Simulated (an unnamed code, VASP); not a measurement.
# KNaHCl in VASP and in the unnamed code

```xyz
8
Lattice="4.7227 0.0004 0.0006 -0.0002 4.1448 0.0029 -0.0034 0.0082 9.8335" Properties=species:S:1:pos:R:3 pbc="T T T"
K    -0.0011    2.0776    3.2473
K     2.3586    4.1476    6.5911
Na   -0.0033    2.0801    9.2232
Na    2.3611    0.0012    0.6119
H     0.0000   -0.0005    0.5232
H     2.3613    2.0744   -0.5215
Cl   -0.0023    2.0747    6.4365
Cl    2.3604    0.0050    3.3990
```

Change from the starting cell: cell x1, atoms moved at random (sigma 0.05 Å) and cell strained at random (1.5 %), then relaxed without symmetry.

Alike in both runs: functional PBE; k mesh 4 × 4 × 2; occupations gaussian, width 0.1 eV; no spin polarisation.

The unnamed code relaxed the structure, and its values are those at the end. VASP's run is a single point on that final structure, the one shown.

```csv
,VASP,unnamed code
version,VASP 6.6.1,unnamed code
potentials or method,"VASP PAW PBE potentials, release 64 (K_sv, Na_pv, H, Cl)","scalar-relativistic, plane waves, PAW"
plane-wave cutoff (eV),520,420
valence electrons in the cell,48,52
```

The unnamed code gave:

| Quantity | Value |
| --- | --- |
| gap on the k mesh at the Fermi level (eV) | 3.08 |
| least direct gap on the mesh (eV) | 3.14 |
| pressure (GPa) | 0.1 |
| rms of the force components (eV/Å) | 0.003 |

Estimate VASP's values.

gap on the k mesh at the Fermi level (eV): 3.08; least direct gap on the mesh (eV): 3.14; pressure (GPa): 0.1; rms of the force components (eV/Å): 0.004.

With one functional, cell and mesh, what is left measures potentials, basis and numerics. VASP's potentials hold 48 valence electrons a cell and the unnamed code's 52, so a difference there can come from the potentials and not from the codes.

Run times:

|  | VASP | unnamed code |
| --- | --- | --- |
| wall time | not given | 101 s |
| run on | 1 core | 1 thread |
| processor | AMD EPYC 9R45 (Zen 5) | Arm Neoverse V1 |
| launch command | `mpirun -np 1 vasp_std > vasp.out` | `dft run input.yaml --threads 1 --pin off --max-ram 2560MiB --backend cpu --events-out ev --progress --plain --runs-dir out` |

Each run was timed once on a host shared with other jobs, which can slow it. The unnamed code's time covers its whole relaxation, of 9 steps. The unnamed code was a development build. These times show the scale of the cost.
